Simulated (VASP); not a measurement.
Crystal: In2BiSb.

```
Sb Bi In
1.0
     2.21941    1.28138    7.24187
    -2.21941    1.28138    7.24187
     0.00000   -2.56276    7.24187
Sb Bi In
1 1 2
Direct
  0.99924 0.99924 0.99924
  0.50068 0.50068 0.50068
  0.62717 0.62717 0.62717
  0.12291 0.12291 0.12291
```

This cell differs from its parent crystal: strain -5.7%.

Base run:

```yaml
Program: VASP 6.6.1
Functional: PBE
Potentials_or_basis: VASP PAW PBE potentials, release 64 (Sb, Bi_d, In_d)
Cutoff: 520 eV
k_mesh: 6 × 6 × 6
Occupations: fermi-dirac, width 0.02 eV
Spin: no spin polarisation
```

Its results: band gap on the k mesh zero (filled and empty bands touch); pressure 12.1 GPa.

Question: The run is repeated on the same cell with these changes: functional from PBE to r2SCAN; further incar settings from ALGO = Fast; EDIFF = 1e-06; NBANDS = 31 to ALGO = Normal; EDIFF = 1e-06; NBANDS = 31. What comes out?

Answer: Band gap on the k mesh 0.04 eV; pressure 10.6 GPa.

Caveats: the cell stands under pressure; spin-orbit coupling is left out, which moves the levels of the heavy elements; the PAW data sets were made with another functional, which shifts forces and pressure a little (at least some runs).

Wall-clock times with 4 atoms in the input: PBE single point, 3.8 min; r2SCAN single point, 9.8 min. They ran on one MPI rank of Intel Xeon 6975P-C (Granite Rapids). Launch command: `mpirun -np 1 vasp_std > vasp.out`. This isn't a like-for-like benchmark. The hosts were shared, so the times are rough.
